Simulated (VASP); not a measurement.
# CmI3 (Fm-3m) in VASP: further runs

The runs below take CmI3 through single point, with PBE.

Everything below comes from runs of VASP 6.6.1. Logs are shortened: lines on timing, memory, paths and dates and some standing lists are left out, and cuts for length are marked.

## Step 1: The cell of the first run

The structure is cubic, space group Fm-3m (No. 225). The conventional cell has a = 8.130 Å, b = 8.130 Å, c = 8.130 Å, α = 90.00°, β = 90.00°, γ = 90.00°. Cm (site symmetry m-3m) has 14 I at 3.52 to 4.06 Å within 4.6 Å. I (site symmetry m-3m) has 8 I at 3.52 Å and 6 Cm at 4.06 Å within 4.6 Å. Within 4.6 Å of I (site symmetry -43m) lie 4 Cm at 3.52 Å and 10 I at 3.52 to 4.06 Å.

## Step 2: Single point, PBE, collinear spin

Input file INCAR:

```
SYSTEM = CmI3
ALGO = Normal
EDIFF = 1E-7
ENCUT = 520
GGA = PE
ISIF = 2
ISMEAR = 0
ISPIN = 2
LASPH = .TRUE.
LCHARG = .FALSE.
LMAXMIX = 6
LORBIT = 11
LREAL = .FALSE.
LWAVE = .FALSE.
MAGMOM = 7.46 0 0 0
NBANDS = 32
NELM = 150
PREC = Accurate
SIGMA = 0.05
```

Input file KPOINTS:

```
k-points
0
G
  8 8 8
  0 0 0
```

Input file POSCAR:

```
CmI3
1.0
    0.0000000000      4.0648090807      4.0648090807
    4.0648090807      0.0000000000      4.0648090807
    4.0648090807      4.0648090807      0.0000000000
Cm I
1 3
Direct
    0.0000000000      0.0000000000      0.0000000000
    0.5000000000      0.5000000000      0.5000000000
    0.2500000000      0.2500000000      0.2500000000
    0.7500000000      0.7500000000      0.7500000000
```

Potentials or basis: VASP PAW PBE potentials, release 64 (Cm, I).

Command:

```sh
$ cat potpaw_PBE.64/Cm/POTCAR potpaw_PBE.64/I/POTCAR > POTCAR
$ mpirun -np 1 vasp_std > vasp.out
```

OUTCAR:

```text
SYSTEM = CmI3
   EDIFF = 1E-7
   ENCUT = 520
   GGA = PE
   ISIF = 2
   ISMEAR = 0
   ISPIN = 2
   LASPH = .TRUE.
   LORBIT = 11
   LREAL = .FALSE.
   NELM = 150
   PREC = Accurate

 ion  position               nearest neighbor table
   1  0.000  0.000  0.000-   4 3.52   4 3.52   4 3.52   3 3.52   4 3.52   3 3.52   3 3.52   3 3.52

   2  0.500  0.500  0.500-   3 3.52   3 3.52   3 3.52   3 3.52   4 3.52   4 3.52   4 3.52   4 3.52

   3  0.250  0.250  0.250-   1 3.52   1 3.52   1 3.52   1 3.52   2 3.52   2 3.52   2 3.52   2 3.52

   4  0.750  0.750  0.750-   2 3.52   2 3.52   2 3.52   1 3.52   2 3.52   1 3.52   1 3.52   1 3.52

  LATTYP: Found a face centered cubic cell.
 ALAT       =     8.1296181614

  Lattice vectors:

 A1 = (   0.0000000000,   4.0648090807,   4.0648090807)
 A2 = (   4.0648090807,   0.0000000000,   4.0648090807)
 A3 = (   4.0648090807,   4.0648090807,   0.0000000000)

Analysis of symmetry for initial positions (statically):
=====================================================================
 Subroutine PRICEL returns:
 Original cell was already a primitive cell.

 Routine SETGRP: Setting up the symmetry group for a
 face centered cubic supercell.

 Subroutine GETGRP returns: Found 48 space group operations
 (whereof 48 operations were pure point group operations)
 out of a pool of 48 trial point group operations.

The static configuration has the point symmetry O_h .

Analysis of symmetry for dynamics (positions and initial velocities):
=====================================================================
 Subroutine PRICEL returns:
 Original cell was already a primitive cell.

 Routine SETGRP: Setting up the symmetry group for a
 face centered cubic supercell.

 Subroutine GETGRP returns: Found 48 space group operations
 (whereof 48 operations were pure point group operations)
 out of a pool of 48 trial point group operations.

The dynamic configuration has the point symmetry O_h .

Analysis of structural, dynamic, and magnetic symmetry:
=====================================================================
 Subroutine PRICEL returns:
 Original cell was already a primitive cell.

 Routine SETGRP: Setting up the symmetry group for a
 face centered cubic supercell.

 Subroutine GETGRP returns: Found 48 space group operations
 (whereof 48 operations were pure point group operations)
 out of a pool of 48 trial point group operations.

The overall configuration has the point symmetry O_h .

 Subroutine INISYM returns: Found 48 space group operations
 (whereof 48 operations are pure point group operations),
 and found     1 'primitive' translations

----------------------------------------------------------------------------------------

                                     Primitive cell

  volume of cell :     134.3230

  direct lattice vectors                    reciprocal lattice vectors
     0.000000000  4.064809081  4.064809081    -0.123007007  0.123007007  0.123007007
     4.064809081  0.000000000  4.064809081     0.123007007 -0.123007007  0.123007007
     4.064809081  4.064809081  0.000000000     0.123007007  0.123007007 -0.123007007

  length of vectors
     5.748508130  5.748508130  5.748508130     0.213054386  0.213054386  0.213054386

  position of ions in fractional coordinates (direct lattice)
     0.000000000  0.000000000  0.000000000
     0.500000000  0.500000000  0.500000000
     0.250000000  0.250000000  0.250000000
     0.750000000  0.750000000  0.750000000

  ion indices of the primitive-cell ions
   primitive index   ion index
                 1           1
                 2           2
                 3           3
                 4           4

----------------------------------------------------------------------------------------

 KPOINTS: k-points

Automatic generation of k-mesh.
 Grid dimensions read from file:
 generate k-points for:    8    8    8

 Generating k-lattice:

  Cartesian coordinates                     Fractional coordinates (reciprocal lattice)
    -0.015375876  0.015375876  0.015375876     0.125000000  0.000000000  0.000000000
     0.015375876 -0.015375876  0.015375876     0.000000000  0.125000000  0.000000000
     0.015375876  0.015375876 -0.015375876     0.000000000  0.000000000  0.125000000

  Length of vectors
     0.026631798  0.026631798  0.026631798

  Shift w.r.t. Gamma in fractional coordinates (k-lattice)
     0.000000000  0.000000000  0.000000000

 Subroutine IBZKPT returns following result:
 ===========================================

 Found     29 irreducible k-points:

 Following reciprocal coordinates:
            Coordinates               Weight
  0.000000  0.000000  0.000000      1.000000
  0.125000  0.000000  0.000000      8.000000
  0.250000  0.000000  0.000000      8.000000
  0.375000  0.000000  0.000000      8.000000
  0.500000  0.000000  0.000000      4.000000
  0.125000  0.125000  0.000000      6.000000
[... 16 lines left out ...]
  0.500000  0.250000  0.125000     48.000000
 -0.375000  0.250000  0.125000     24.000000
 [... further k-points ...]
   k-points           NKPTS =     29   k-points in BZ     NKDIM =     29   number of bands    NBANDS=     32
   number of dos      NEDOS =    301   number of ions     NIONS =      4
   total plane-waves  NPLWV = 110592
   dimension x,y,z NGX =    48 NGY =   48 NGZ =   48
   dimension x,y,z NGXF=    96 NGYF=   96 NGZF=   96
   ions per type =               1   3
   NGX,Y,Z   is equivalent  to a cutoff of  13.88, 13.88, 13.88 a.u.
   NGXF,Y,Z  is equivalent  to a cutoff of  27.76, 27.76, 27.76 a.u.
 SYSTEM =  CmI3
   PREC   = accura    normal or accurate (medium, high low for compatibility)
   ISTART =      0    job   : 0-new  1-cont  2-samecut
   ICHARG =      2    charge: 1-file 2-atom 10-const
   ISPIN  =      2    spin polarized calculation?
   LNONCOLLINEAR =      F non collinear calculations
   LSORBIT =      F    spin-orbit coupling
   LASPH  =      T    aspherical Exc in radial PAW
   ENCUT  =  520.0 eV  38.22 Ry    6.18 a.u.  10.69 10.69 10.69*2*pi/ulx,y,z
   NELM   =    150;   NELMIN=  2; NELMDL= -5     # of ELM steps
   EDIFF  = 0.1E-06   stopping-criterion for ELM
   LREAL  =      F    real-space projection
   EDIFFG = 0.1E-05   stopping-criterion for IOM
   NSW    =      0    number of steps for IOM
   IBRION =     -1    ionic relax: 0-MD 1-quasi-New 2-CG
   NFREE  =      0    steps in history (QN), initial steepest desc. (CG)
   ISIF   =      2    stress and relaxation
   ISYM   =      2    0-nonsym 1-usesym 2-fastsym
   POTIM  = 0.5000    time-step for ionic-motion
   TEBEG  =    0.0;   TEEND  =   0.0 temperature during run
   PSTRESS=    0.0 pullay stress
   NELECT =      39.0000    total number of electrons
   NUPDOWN=      -1.0000    fix difference up-down
   EMIN   =  10.00;   EMAX   =-10.00  energy-range for DOS
[... 5 lines left out ...]
     AMIX     =   0.40;   BMIX     =  1.00
     AMIX_MAG =   1.60;   BMIX_MAG =  1.00
  volume/ion in A,a.u.               =      33.58       226.61
  Fermi-wavevector in a.u.,A,eV,Ry     =   1.084042  2.048543 15.988854  1.175148
  Thomas-Fermi vector in A             =   2.220123
   LORBIT       =     11    0 simple, 1 ext, 2 COOP (PROOUT), +10 PAW based schemes
   GGA     = PE    functional components
   LHFCALC =     F    Hartree Fock is set to
   AEXX    =    0.0000 exact exchange contribution
   IVDW    =     0    specifies the selected vdW correction
   LEPSILON=     F    determine dielectric tensor
   LRPA    =     F    only Hartree local field effects (RPA)
 spin polarized calculation
 Gauss-broadening in eV      SIGMA  =   0.05
  energy-cutoff  :      520.00
  volume of cell :      134.32
 maximum number of plane-waves:      3695
 NGX is ok and might be reduce to    48
   NGX = 21   NGY = 21   NGZ = 21

 number of electron      38.9999999 magnetization       0.4552537

 number of electron      38.9999998 magnetization      -7.0000005

 Free energy of the ion-electron system (eV)
  ---------------------------------------------------
  ext. energy  EPLUGINS =         0.00000000
  ---------------------------------------------------
  free energy    TOTEN  =       -25.22138494 eV

  energy without entropy =      -25.22138494  energy(sigma->0) =      -25.22138494

 E-fermi :   6.5533     XC(G=0):  -9.5408

 val. band max:        6.3099004041   @ k =   0.5000   0.5000   0.0000
 cond. band min:       6.8609270533   @ k =   0.5000   0.0000   0.0000
 fundamental gap:      0.5510266492
 Fermi energy:         6.5532761122

 spin component 1

 k-point     1 :       0.0000    0.0000    0.0000
  band No.  band energies     occupation
      1     -42.6947      1.00000
      2     -13.4773      1.00000
      3     -13.4773      1.00000
      4     -13.4773      1.00000
      5      -7.1427      1.00000
      6      -5.7681      1.00000
[... 23 lines left out ...]
     30      13.4403      0.00000
     31      13.4403      0.00000

 k-point     2 :       0.1250    0.0000    0.0000
  band No.  band energies     occupation
      1     -42.6947      1.00000
      2     -13.4807      1.00000
      3     -13.4776      1.00000
      4     -13.4776      1.00000
      5      -7.0751      1.00000
      6      -5.8036      1.00000
[... 23 lines left out ...]
     30      12.9914      0.00000
     31      13.1555      0.00000

 k-point     3 :       0.2500    0.0000    0.0000
  band No.  band energies     occupation
      1     -42.6947      1.00000
      2     -13.4889      1.00000
      3     -13.4783      1.00000
      4     -13.4783      1.00000
      5      -6.8874      1.00000
      6      -5.9039      1.00000
[... 703 lines left out ...]
     30      11.9818      0.00000
     31      13.1798      0.00000

 k-point    24 :      -0.3750    0.2500    0.1250
  band No.  band energies     occupation
      1     -42.6947      1.00000
      2     -13.4968      1.00000
      3     -13.4858      1.00000
      4     -13.4806      1.00000
      5      -6.2993      1.00000
      6      -6.2086      1.00000
[... 23 lines left out ...]
     30      12.2688      0.00000
     31      12.9033      0.00000

 [... further k-points ...]

 spin component 2

 k-point     1 :       0.0000    0.0000    0.0000
  band No.  band energies     occupation
      1     -46.4155      1.00000
      2     -16.1793      1.00000
      3     -16.1793      1.00000
      4     -16.1793      1.00000
      5      -7.1518      1.00000
      6      -5.7577      1.00000
[... 23 lines left out ...]
     30      13.0618      0.00000
     31      13.0618      0.00000

 k-point     2 :       0.1250    0.0000    0.0000
  band No.  band energies     occupation
      1     -46.4155      1.00000
      2     -16.1809      1.00000
      3     -16.1794      1.00000
      4     -16.1794      1.00000
      5      -7.0859      1.00000
      6      -5.7937      1.00000
[... 23 lines left out ...]
     30      12.5813      0.00000
     31      12.7185      0.00000

 k-point     3 :       0.2500    0.0000    0.0000
  band No.  band energies     occupation
      1     -46.4154      1.00000
      2     -16.1848      1.00000
      3     -16.1798      1.00000
      4     -16.1798      1.00000
      5      -6.9013      1.00000
      6      -5.8965      1.00000
[... 703 lines left out ...]
     30      11.6917      0.00000
     31      12.7683      0.00000

 k-point    24 :      -0.3750    0.2500    0.1250
  band No.  band energies     occupation
      1     -46.4154      1.00000
      2     -16.1887      1.00000
      3     -16.1835      1.00000
      4     -16.1811      1.00000
      5      -6.3133      1.00000
      6      -6.2098      1.00000
[... 23 lines left out ...]
     30      11.9557      0.00000
     31      12.5399      0.00000

 [... further k-points ...]

 [bands above 31 left out]

------------------------ aborting loop because EDIFF is reached ----------------------------------------

  FORCE on cell =-STRESS in cart. coord.  units (eV):
  Direction    XX          YY          ZZ          XY          YZ          ZX
  --------------------------------------------------------------------------------------
  -------------------------------------------------------------------------------------
  Total       -0.1929232     -0.1929232     -0.1929232     -0.0000000      0.0000000      0.0000000
  in kB       -2.3011481     -2.3011481     -2.3011481     -0.0000000      0.0000000      0.0000000
  external PRESSURE =      -2.3011481 kB  Pullay stress =       0.0000000 kB

 VOLUME and BASIS-vectors are now :
 -----------------------------------------------------------------------------
  energy-cutoff  :      520.00
  volume of cell :      134.32
      direct lattice vectors                 reciprocal lattice vectors
     0.000000000  4.064809081  4.064809081    -0.123007007  0.123007007  0.123007007
     4.064809081  0.000000000  4.064809081     0.123007007 -0.123007007  0.123007007
     4.064809081  4.064809081  0.000000000     0.123007007  0.123007007 -0.123007007

 POSITION                                       TOTAL-FORCE (eV/Angst)
 -----------------------------------------------------------------------------------
      0.00000      0.00000      0.00000         0.000000      0.000000      0.000000
      4.06481      4.06481      4.06481         0.000000      0.000000      0.000000
      2.03240      2.03240      2.03240        -0.000000     -0.000000      0.000000
      6.09721      6.09721      6.09721        -0.000000      0.000000     -0.000000
 -----------------------------------------------------------------------------------
    total drift:                               -0.000000     -0.000000     -0.000000

  FREE ENERGIE OF THE ION-ELECTRON SYSTEM (eV)
  ---------------------------------------------------
  free  energy   TOTEN  =       -25.2213849353 eV

  energy  without entropy=      -25.2213849353  energy(sigma->0) =      -25.22138494

 total charge

# of ion       s       p       d       f       tot
--------------------------------------------------
    1        2.124   6.216   0.395   7.112  15.847
    2        1.526   2.772   0.022   0.000   4.319
    3        1.521   2.735   0.030   0.000   4.286
    4        1.521   2.735   0.030   0.000   4.286
--------------------------------------------------
tot          6.691  14.458   0.477   7.112  28.738

 magnetization (x)

# of ion       s       p       d       f       tot
--------------------------------------------------
    1       -0.027   0.145  -0.098  -6.684  -6.664
    2       -0.001  -0.015  -0.001   0.000  -0.016
    3       -0.001   0.014  -0.001   0.000   0.011
    4       -0.001   0.014  -0.001   0.000   0.011
--------------------------------------------------
tot         -0.030   0.158  -0.101  -6.684  -6.658
```

It took 14 min on 1 thread of AMD EPYC 9R45 (Zen 5), shared host; peak memory 0.53 GiB.

What came out:

* Free energy: -25.2214 eV
* Pressure: -0.2 GPa
* Band gap on the k mesh: 0.55 eV (least direct gap 0.56 eV)
* Net moment: -7.00 μB per cell
* Site moments: Cm -6.66; I -0.02, +0.01 (each value once) μB
* Valence electrons inside the program's atomic spheres: Cm 15.85; I 4.32, 4.29 (each value once)

Caveat: the magnetic or orbital state may not be the lowest; spin-orbit coupling is left out, which moves the levels of the heavy elements.

(Part 1 of 2 ends here.)

The gap in the log of VASP goes by the Fermi energy; the results here count the filled bands.